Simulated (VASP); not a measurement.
Here is a VASP 6.6.1 calculation.

INCAR

```
PREC     = Accurate       # precision mode
ENCUT    = 520            # plane-wave cutoff, eV
EDIFF    = 1E-6           # SCF threshold, eV
ISMEAR   = -1             # smearing method
SIGMA    = 0.01           # smearing width, eV
LREAL    = False          # projectors in reciprocal space
LASPH    = True           # aspherical terms in the spheres
NELM     = 120            # most SCF steps
ALGO     = Normal         # electronic algorithm
ISIF     = 2              # what is computed and relaxed
LWAVE    = False          # write WAVECAR
LCHARG   = False          # write CHGCAR
GGA      = CA             # functional
NBANDS   = 14             # bands
GGA_COMPAT= False        
NELMDL   = -8
```

The input KPOINTS:

```
regular mesh
0
Gamma
  1 1 1
```

File POSCAR:

```
F
1.0
   12.0000000000      0.0000000000      0.0000000000
    0.0000000000     12.3000000000      0.0000000000
    0.0000000000      0.0000000000     12.6000000000
F
2
Direct
    0.5000000000      0.5000000000      0.4451485082
    0.5000000000      0.5000000000      0.5548514918
```

Potentials or basis: VASP PAW LDA potentials, release 64 (F).

Command:

```bash
$ cat potpaw_LDA.64/F/POTCAR > POTCAR
$ mpirun -np 1 vasp_gam > vasp.out
```

Task: Estimate the largest force.

Result: 0.681 eV/Å.

Task: Estimate the gap between the frontier levels.

Result: 3.73 eV.

Forces in eV/Å, atoms in the order of the input:
```
F    0.000  0.000 -0.681
F    0.000  0.000  0.681
```

The LDA single point behind this (2 atoms in its input) took 50 s of wall time on one MPI rank of Intel Xeon Platinum 8375C (Ice Lake). The host was shared with other jobs, which can slow a run.
